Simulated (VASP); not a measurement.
# C in VASP: a series of runs, part 2 of 2

VASP 6.6.1. The steps go on from the part before.

### 3 Single point, PBE

The input, INCAR:

```
PREC     = Accurate       # precision mode
ENCUT    = 520            # plane-wave cutoff, eV
EDIFF    = 1E-6           # SCF threshold, eV
ISMEAR   = 0              # smearing method
SIGMA    = 0.1            # smearing width, eV
LREAL    = F              # projectors in reciprocal space
LASPH    = T              # aspherical terms in the spheres
NELM     = 120            # most SCF steps
ALGO     = Normal         # electronic algorithm
ISIF     = 2              # what is computed and relaxed
LWAVE    = F              # write WAVECAR
LCHARG   = F              # write CHGCAR
LDIPOL   = T            
IDIPOL   = 3            
DIPOL    = 0.5 0.5 0.500
GGA      = PE             # functional
NBANDS   = 11             # bands
GGA_COMPAT= F            
NELMDL   = -8
```

The input, KPOINTS:

```
Automatic mesh
0
Gamma
  9 9 1
```

The input, POSCAR:

```
C
1.0
    2.5795255378      0.0000000000      0.0000000000
   -1.2897627689      2.2339346454      0.0000000000
    0.0000000000      0.0000000000     28.0000000000
C
2
Direct
    0.3333333333      0.6666666667      0.5054285714
    0.6666666667      0.3333333333      0.4945714286
```

Potentials or basis: VASP PAW PBE potentials, release 64 (C).

Command:

```sh
cat potpaw_PBE.64/C/POTCAR > POTCAR
mpirun -np 1 vasp_std > vasp.out
```

OUTCAR:

```text
PREC = Accurate
   ENCUT = 520
   EDIFF = 1E-6
   ISMEAR = 0
   LREAL = F
   LASPH = T
   NELM = 120
   ISIF = 2
   GGA = PE
   NELMDL = -8

 ion  position               nearest neighbor table
   1  0.333  0.667  0.505-   2 1.52   2 1.52   2 1.52
   2  0.667  0.333  0.495-   1 1.52   1 1.52   1 1.52

  LATTYP: Found a hexagonal cell.
 ALAT       =     2.5795255378
 C/A-ratio  =    10.8547093602

  Lattice vectors:

 A1 = (   2.5795255378,   0.0000000000,   0.0000000000)
 A2 = (  -1.2897627689,   2.2339346454,   0.0000000000)
 A3 = (   0.0000000000,   0.0000000000,  28.0000000000)

Analysis of symmetry for initial positions (statically):
=====================================================================
 Subroutine PRICEL returns:
 Original cell was already a primitive cell.

 Routine SETGRP: Setting up the symmetry group for a
 hexagonal supercell.

 Subroutine GETGRP returns: Found 12 space group operations
 (whereof 12 operations were pure point group operations)
 out of a pool of 24 trial point group operations.

The static configuration has the point symmetry D_3d.

Analysis of symmetry for dynamics (positions and initial velocities):
=====================================================================
 Subroutine PRICEL returns:
 Original cell was already a primitive cell.

 Routine SETGRP: Setting up the symmetry group for a
 hexagonal supercell.

 Subroutine GETGRP returns: Found 12 space group operations
 (whereof 12 operations were pure point group operations)
 out of a pool of 24 trial point group operations.

The dynamic configuration has the point symmetry D_3d.

 Subroutine INISYM returns: Found 12 space group operations
 (whereof 12 operations are pure point group operations),
 and found     1 'primitive' translations

----------------------------------------------------------------------------------------

                                     Primitive cell

  volume of cell :     161.3498

  direct lattice vectors                    reciprocal lattice vectors
     2.579525538  0.000000000  0.000000000     0.387668191  0.223820335  0.000000000
    -1.289762769  2.233934645  0.000000000     0.000000000  0.447640669  0.000000000
     0.000000000  0.000000000 28.000000000     0.000000000  0.000000000  0.035714286

  length of vectors
     2.579525538  2.579525538 28.000000000     0.447640669  0.447640669  0.035714286

  position of ions in fractional coordinates (direct lattice)
     0.333333333  0.666666667  0.505428571
     0.666666667  0.333333333  0.494571429

  ion indices of the primitive-cell ions
   primitive index   ion index
                 1           1
                 2           2

----------------------------------------------------------------------------------------

 KPOINTS: Automatic mesh

Automatic generation of k-mesh.
 Grid dimensions read from file:
 generate k-points for:    9    9    1

 Generating k-lattice:

  Cartesian coordinates                     Fractional coordinates (reciprocal lattice)
     0.043074243  0.024868926  0.000000000     0.111111111  0.000000000  0.000000000
     0.000000000  0.049737852  0.000000000     0.000000000  0.111111111  0.000000000
     0.000000000  0.000000000  0.035714286     0.000000000  0.000000000  1.000000000

  Length of vectors
     0.049737852  0.049737852  0.035714286

  Shift w.r.t. Gamma in fractional coordinates (k-lattice)
[... 29 lines left out ...]
 SYSTEM =  unknown system
   PREC   = accura    normal or accurate (medium, high low for compatibility)
   ISTART =      0    job   : 0-new  1-cont  2-samecut
   ICHARG =      2    charge: 1-file 2-atom 10-const
   ISPIN  =      1    spin polarized calculation?
   LNONCOLLINEAR =      F non collinear calculations
   LSORBIT =      F    spin-orbit coupling
   LASPH  =      T    aspherical Exc in radial PAW
   ENCUT  =  520.0 eV  38.22 Ry    6.18 a.u.   4.80  4.80 52.06*2*pi/ulx,y,z
   NELM   =    120;   NELMIN=  2; NELMDL= -8     # of ELM steps
   EDIFF  = 0.1E-05   stopping-criterion for ELM
   LREAL  =      F    real-space projection
   EDIFFG = 0.1E-04   stopping-criterion for IOM
   NSW    =      0    number of steps for IOM
   IBRION =     -1    ionic relax: 0-MD 1-quasi-New 2-CG
   NFREE  =      0    steps in history (QN), initial steepest desc. (CG)
   ISIF   =      2    stress and relaxation
   ISYM   =      2    0-nonsym 1-usesym 2-fastsym
   POTIM  = 0.5000    time-step for ionic-motion
   TEBEG  =    0.0;   TEEND  =   0.0 temperature during run
   PSTRESS=    0.0 pullay stress
   NELECT =       8.0000    total number of electrons
   NUPDOWN=      -1.0000    fix difference up-down
   EMIN   =  10.00;   EMAX   =-10.00  energy-range for DOS
   EFERMI =   0.00;   METHOD = LEGACY
   ISMEAR =     0;   SIGMA  =   0.10  broadening in eV -4-tet -1-fermi 0-gaus
   EFERMI_NEDOS =   21; number of points for ismear=-14 and -15
   IALGO  =     38    algorithm
   IMIX   =      4    mixing-type and parameters
     AMIX     =   0.40;   BMIX     =  1.00
     AMIX_MAG =   1.60;   BMIX_MAG =  1.00
  volume/ion in A,a.u.               =      80.67       544.42
  Fermi-wavevector in a.u.,A,eV,Ry     =   0.601426  1.136530  4.921404  0.361713
  Thomas-Fermi vector in A             =   1.653655
   LORBIT       =      0    0 simple, 1 ext, 2 COOP (PROOUT), +10 PAW based schemes
   GGA     = PE    functional components
   LHFCALC =     F    Hartree Fock is set to
   AEXX    =    0.0000 exact exchange contribution
   IVDW    =     0    specifies the selected vdW correction
   LEPSILON=     F    determine dielectric tensor
   LRPA    =     F    only Hartree local field effects (RPA)
 non-spin polarized calculation
 Gauss-broadening in eV      SIGMA  =   0.10
  energy-cutoff  :      520.00
  volume of cell :      161.35
 maximum number of plane-waves:      4374
 NGX is ok and might be reduce to    20

 dipolmoment           0.000000      0.000000      0.000000 electrons x Angstroem

 number of electron       8.0000000 magnetization

 dipolmoment           0.000000      0.000000     -0.000000 electrons x Angstroem

 Free energy of the ion-electron system (eV)
  ---------------------------------------------------
  ext. energy  EPLUGINS =         0.00000000
  ---------------------------------------------------
  free energy    TOTEN  =       -17.43676957 eV

  energy without entropy =      -17.43398345  energy(sigma->0) =      -17.43537651

 E-fermi :  -3.8321     XC(G=0):  -1.5590

 val. band max:       -3.8321481713   @ k =   0.3333   0.3333   0.0000
 cond. band min:      -3.8321481671   @ k =   0.3333   0.3333   0.0000
 fundamental gap:      0.0000000042
 Fermi energy:        -3.8321481694

 k-point     1 :       0.0000    0.0000    0.0000
  band No.  band energies     occupation
      1     -21.8291      2.00000
      2     -10.2403      2.00000
      3      -6.0244      2.00000
      4      -6.0244      2.00000
      5      -0.5327      0.00000
      6       0.8068      0.00000
      7       1.0337      0.00000
      8       1.4364      0.00000
      9       1.5709      0.00000
     10       2.4549      0.00000
     11       2.5299      0.00000
[... 141 lines left out ...]
 k-point    12 :       0.3333    0.3333    0.0000
  band No.  band energies     occupation
      1     -15.4822      2.00000
      2     -15.4822      2.00000
      3     -12.6534      2.00000
      4      -3.8321      1.00000
      5      -3.8321      1.00000
      6       5.8349      0.00000
      7       8.7984      0.00000
      8       8.7984      0.00000
      9       9.3963      0.00000
     10      10.2350      0.00000
     11      10.2350      0.00000

------------------------ aborting loop because EDIFF is reached ----------------------------------------

 vacuum level on the upper side and lower side of the slab       (xc-potential included)        -0.009        -0.009

  FORCE on cell =-STRESS in cart. coord.  units (eV):
  Direction    XX          YY          ZZ          XY          YZ          ZX
  --------------------------------------------------------------------------------------
  -------------------------------------------------------------------------------------
  Total       -4.9169544     -4.9169544     -1.5168942      0.0000000     -0.0000000     -0.0000000
  in kB      -48.8245711    -48.8245711    -15.0625171      0.0000000     -0.0000000     -0.0000000
  external PRESSURE =     -37.5705531 kB  Pullay stress =       0.0000000 kB

 VOLUME and BASIS-vectors are now :
 -----------------------------------------------------------------------------
  energy-cutoff  :      520.00
  volume of cell :      161.35
      direct lattice vectors                 reciprocal lattice vectors
     2.579525538  0.000000000  0.000000000     0.387668191  0.223820335  0.000000000
    -1.289762769  2.233934645  0.000000000     0.000000000  0.447640669  0.000000000
     0.000000000  0.000000000 28.000000000     0.000000000  0.000000000  0.035714286

 POSITION                                       TOTAL-FORCE (eV/Angst)
 -----------------------------------------------------------------------------------
     -0.00000      1.48929     14.15200         0.000000     -0.000000     -4.958615
      1.28976      0.74464     13.84800        -0.000000      0.000000      4.958615
 -----------------------------------------------------------------------------------
    total drift:                                0.000000     -0.000000      0.000000

  FREE ENERGIE OF THE ION-ELECTRON SYSTEM (eV)
  ---------------------------------------------------
  free  energy   TOTEN  =       -17.4367695703 eV

  energy  without entropy=      -17.4339834489  energy(sigma->0) =      -17.43537651

 vacuum level on the upper side and lower side of the slab         1.016         1.016
```

It took 38 s on 1 thread of Intel Xeon 8481C, shared host; peak memory 0.26 GiB.

Results:

```
Free energy            : -17.4368 eV
Largest force          : 4.959 eV/Å
Band gap on the k mesh : zero (filled and empty bands touch)
```

Forces in eV/Å, atoms in the order of the input:
```
C    0.000  0.000 -4.959
C    0.000  0.000  4.959
```

Levels at points of the mesh, in eV from the Fermi level:
| k point | band 2 | band 3 | band 4 | band 5 | band 6 | band 7 |
| --- | --- | --- | --- | --- | --- | --- |
| (0.00, 0.00, 0.00) | -6.41 | -2.19 | -2.19 | 3.30 | 4.64 | 4.87 |
